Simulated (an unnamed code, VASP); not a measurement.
# Y2C: VASP beside the unnamed code

The input INCAR:

```
  PREC = Accurate
  ENCUT = 520
  EDIFF = 1E-6
  ISMEAR = -1
  SIGMA = 0.05
  LREAL = False
  LASPH = True
  NELM = 80
  ALGO = Normal
  ISIF = 2
  LWAVE = False
  LCHARG = True
  GGA = CA
  LELF = True
  LVHAR = True
  NBANDS = 20
```

Contents of KPOINTS:

```
regular mesh
0
Gamma
  10 10 10
```

The input POSCAR:

```
Y2C
1.0
    1.8124150000      1.0463982881      5.9880000000
   -1.8124150000      1.0463982881      5.9880000000
    0.0000000000     -2.0927965763      5.9880000000
Y C
2 1
Direct
    0.2708265000      0.2708265000      0.2208265000
    0.7420700000      0.7420700000      0.7420700000
   -0.0128965000     -0.0128965000      0.0371035000
```

Input for the unnamed code:

```yaml
crystal:
  lattice:
    - [1.812415, 1.0463982881, 5.988]
    - [-1.812415, 1.0463982881, 5.988]
    - [0.0, -2.0927965763, 5.988]
  atoms:
    - { symbol: "Y", position: [0.2708265, 0.2708265, 0.2208265] }
    - { symbol: "Y", position: [0.74207, 0.74207, 0.74207] }
    - { symbol: C, position: [-0.0128965, -0.0128965, 0.0371035] }
kpoints:
  mp_grid: { grid: [10, 10, 10] }
scf:
  occupations: { method: fermi_dirac, width: 0.05 }
hamiltonian:
  xc: lda
  pseudopotentials: { kind: all_electron, lapw: { basis_error: 0.001 } }
output:
  forces: true
  stress: true
  eigenvalues: true
  populations: true
```

Change from the starting cell: shortest bond scaled by 1.1, LAPW.

Alike in both runs: task single point; functional LDA; k mesh 10 × 10 × 10; occupations fermi-dirac, width 0.05 eV; no spin polarisation.

|  | VASP | unnamed code |
| --- | --- | --- |
| version | VASP 6.6.1 | unnamed code |
| potentials or method | VASP PAW LDA potentials, release 64 (Y_sv, C), cutoff 520 eV | all-electron LAPW, scalar-relativistic |

```csv
,VASP,unnamed code,unnamed code less VASP
pressure (GPa),-5.6,-5.6,-0.01
"traceless stress, the component that is largest in VASP (GPa)",-0.62,-0.61,+0.004
rms of the force components (eV/Å),0.548,0.552,+0.0040
```

LDA's correlation is that of Perdew and Zunger in VASP and of Perdew and Wang (1992) in the unnamed code. Atom by atom the forces differ by 0.005 eV/Å (rms over components). The unnamed code ran all-electron here, and VASP with PAW potentials.

How long it took:

- unnamed code: 226 s of wall time on 1 thread of an Arm Neoverse V2, started by `dft run input.yaml --threads 1 --pin off --max-ram 3072MiB --backend cpu --events-out ev --progress --plain --runs-dir out`.

Each time is that of a single run on a host shared with other jobs, which can slow it. A time includes anything else that the run computed. The unnamed code was a development build. These times show the scale of the cost.
